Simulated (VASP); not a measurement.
Wanted: the native input for a VASP 6.6.1 run.

```yaml
Task: relaxation of cell and atoms
Functional: PBE
Potentials_or_basis: VASP PAW PBE potentials, release 64 (Hf_pv, H)
Cutoff: 500 eV
k_mesh: 5 × 5 × 3
Occupations: gaussian, width 0.2 eV
Spin: no spin polarisation
Dipole_correction: no
Further_INCAR_settings: ALGO = Normal; EDIFF = 1e-07; IBRION = 2; EDIFFG = -0.08; NSW = 36; ISIF = 3
```

The structure of Hf2H5 lies in POSCAR:

```
Hf2H5
1.0
    3.8612032700      0.0000000000      0.0000000000
   -1.9306016300      3.3439001200      0.0000000000
    0.0000000000      0.0000000000      5.9712588600
Hf H
2 5
Direct
    0.3333333300      0.6666666700      0.7385251100
    0.3333333300      0.6666666700      0.2614748900
    0.2522235900      0.7477764100      0.5000000000
    0.2522235900      0.5044471700      0.5000000000
    0.4955528300      0.7477764100      0.5000000000
    0.6666666700      0.3333333300      0.0824090200
    0.6666666700      0.3333333300      0.9175909800
```

The cell was generated, and may not be a known phase.

These files were run (other wordings do the same):

INCAR

```
  ALGO = Normal
  EDIFF = 1E-7
  EDIFFG = -0.08
  ENCUT = 500
  GGA = PE
  GGA_COMPAT = False
  IBRION = 2
  ISIF = 3
  ISMEAR = 0
  LASPH = True
  LCHARG = False
  LREAL = False
  LWAVE = False
  NELM = 120
  NELMIN = 4
  NSW = 36
  PREC = Accurate
  SIGMA = 0.2
```

KPOINTS

```
k-points
0
Gamma
  5 5 3
```

Potentials or basis: VASP PAW PBE potentials, release 64 (Hf_pv, H).

Launch:

```bash
$ cat potpaw_PBE.64/Hf_pv/POTCAR potpaw_PBE.64/H/POTCAR > POTCAR
$ mpirun -np 1 vasp_std > vasp.out
```

Results of the run:

| Property | Result |
| --- | --- |
| Relaxed volume | 9.98 Å³/atom |
| Relaxed cell | a = 3.536 Å, b = 3.536 Å, c = 6.449 Å, α = 90.00°, β = 90.00°, γ = 120.00° |
| Space group after relaxing (to 0.1 Å) | P-6m2 (No. 187) |
| Energy gained by relaxing | 1396.7 meV/atom |
| Ionic steps | 22 |
| Pressure after relaxing | 0.1 GPa |
| Largest force after relaxing | 0.053 eV/Å |
| Band gap on the k mesh | zero (an odd number of electrons rules out a gap without spin polarisation) |

Caveat: the k points lie up to 0.41 Å⁻¹ apart in the final cell, too coarse for converged energies and pressures of a metal; spin-orbit coupling is left out, which moves the levels of the heavy elements; an odd number of electrons without spin polarisation forces a metal; a magnetic or distorted state may lie lower; the relaxation stopped at a loose force limit of 0.08 eV/Å, so its end isn't a converged minimum.

Wall time 2.4 min on 1 thread of Intel Xeon 8481C, with other jobs on the host, peak memory 0.2 GiB.
